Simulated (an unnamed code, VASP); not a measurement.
# Two plane-wave programs on AlFe4

```
Al Fe
1.0
     4.28242    0.00000    0.00000
     0.00000    4.28242    0.00000
     0.00000    0.00000    4.28242
Al Fe
1 4
Direct
  0.00000 0.00000 0.00000
  0.50000 0.00000 0.00000
  0.00000 0.50000 0.00000
  0.00000 0.00000 0.50000
  0.50000 0.50000 0.50000
```

Alike in both runs: functional PBE; k mesh 10 × 10 × 10; occupations gaussian, width 0.1 eV; collinear spin.

The unnamed code relaxed the structure, and its values are those at the end. VASP's run is a single point on that final structure, the one shown.

```csv
,VASP,unnamed code
version,VASP 6.6.1,unnamed code
potentials or method,"VASP PAW PBE potentials, release 64 (Al, Fe), cutoff 520 eV","scalar-relativistic, plane waves, PAW"
valence electrons in the cell,35,67
```

```tsv
	VASP	unnamed code	unnamed code less VASP
gap on the k mesh at the Fermi level (eV)	none	none	-
pressure (GPa)	0.1	0.0	-0.05
net moment per atom (μB)	2.00	2.01	+0.009
size of the moment on the site where the two differ most (μB)	2.39	2.32	-0.073
```

Site moments also hang on the region over which each program counts them. A gap of «none» marks a metal or a gap that the smearing closes. The functional is the same, so the differences come from potentials, cutoffs and numerics. VASP's potentials hold 35 valence electrons a cell and the unnamed code's 67, so a difference there can come from the potentials and not from the codes.

How long it took:

|  | unnamed code | VASP |
| --- | --- | --- |
| wall time | 88 s | not given |
| run on | 1 thread | 1 core |
| processor | Intel Xeon Platinum 8375C (Ice Lake) | Intel Xeon Platinum 8488C (Sapphire Rapids) |
| launch command | `dft run input.yaml --threads 1 --pin off --max-ram 2560MiB --backend cpu --events-out ev --progress --plain --runs-dir out` | `mpirun -np 1 vasp_std > vasp.out` |

Each run was timed once on a host shared with other jobs, which can slow it. The unnamed code's time covers its whole relaxation, of 4 steps. The unnamed code was a development build.
